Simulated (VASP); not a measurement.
Here is a VASP 6.6.1 calculation.

File POSCAR:

```
Ga4Sb3P
1.0
    5.9613104520      0.0000000000      0.0000000000
    0.0000000000      5.9613104520      0.0000000000
    0.0000000000      0.0000000000      5.9613104520
P Ga Sb
1 4 3
Direct
    0.0000000000      0.0000000000      0.0000000000
    0.7637173562      0.7637173562      0.7637173562
    0.2362826438      0.2362826438      0.7637173562
    0.2362826438      0.7637173562      0.2362826438
    0.7637173562      0.2362826438      0.2362826438
    0.5000000000      0.5000000000      0.0000000000
    0.5000000000      0.0000000000      0.5000000000
    0.0000000000      0.5000000000      0.5000000000
```

File INCAR.step1:

```
SYSTEM = Ga4Sb3P
  PREC = Accurate
  ENCUT = 550
  ISMEAR = -1
  SIGMA = 0.02
  LREAL = .False.
  LASPH = .True.
  NELM = 120
  NBANDS = 61
  GGA = PE
  ALGO = Normal
  EDIFF = 1E-5
  LWAVE = .True.
  LCHARG = .False.
  GGA_COMPAT = .False.
```

INCAR.step2

```
SYSTEM = Ga4Sb3P
  PREC = Accurate
  ENCUT = 550
  EDIFF = 1E-6
  ISMEAR = -1
  SIGMA = 0.02
  LREAL = .False.
  LASPH = .True.
  NELM = 120
  ALGO = Normal
  ISIF = 2
  LWAVE = .False.
  LCHARG = .False.
  METAGGA = R2SCAN
  LMIXTAU = .True.
  NBANDS = 61
  ISTART = 1
  GGA_COMPAT = .False.
```

File KPOINTS:

```
Automatic mesh
0
Gamma
  4 4 4
  0 0 0
```

Potentials or basis: VASP PAW PBE potentials, release 64 (P, Ga_d, Sb_d_GW).

Command:

```sh
$ cat potpaw_PBE.64/P/POTCAR potpaw_PBE.64/Ga_d/POTCAR potpaw_PBE.64/Sb_d_GW/POTCAR > POTCAR
$ cp INCAR.step1 INCAR
$ mpirun -np 1 vasp_std > vasp.out
$ cp INCAR.step2 INCAR
$ mpirun -np 1 vasp_std > vasp.out
```

Estimate the largest force.

0.008 eV/Å.

Predict the band gap on the k mesh.

0.21 eV (least direct gap 0.46 eV).

What does it give for the pressure?

0.0 GPa.

Forces in eV/Å, atoms in the order of the input:
```
P    0.000  0.000  0.000
Ga   0.005  0.005  0.005
Ga  -0.005 -0.005  0.005
Ga  -0.005  0.005 -0.005
Ga   0.005 -0.005 -0.005
Sb   0.000  0.000  0.000
Sb   0.000  0.000  0.000
Sb   0.000  0.000  0.000
```

Caveat: semilocal functionals underestimate gaps, and a narrow one can read as zero; the PAW data sets were made with another functional, which shifts forces and pressure a little; spin-orbit coupling is left out, which moves the levels of the heavy elements. A k mesh can miss the band edges.

Run time: the r2SCAN single point behind this (8 atoms in its input) needed 6.6 min (wall time) on one MPI rank of Intel Xeon Platinum 8488C (Sapphire Rapids). The host was shared with other jobs.
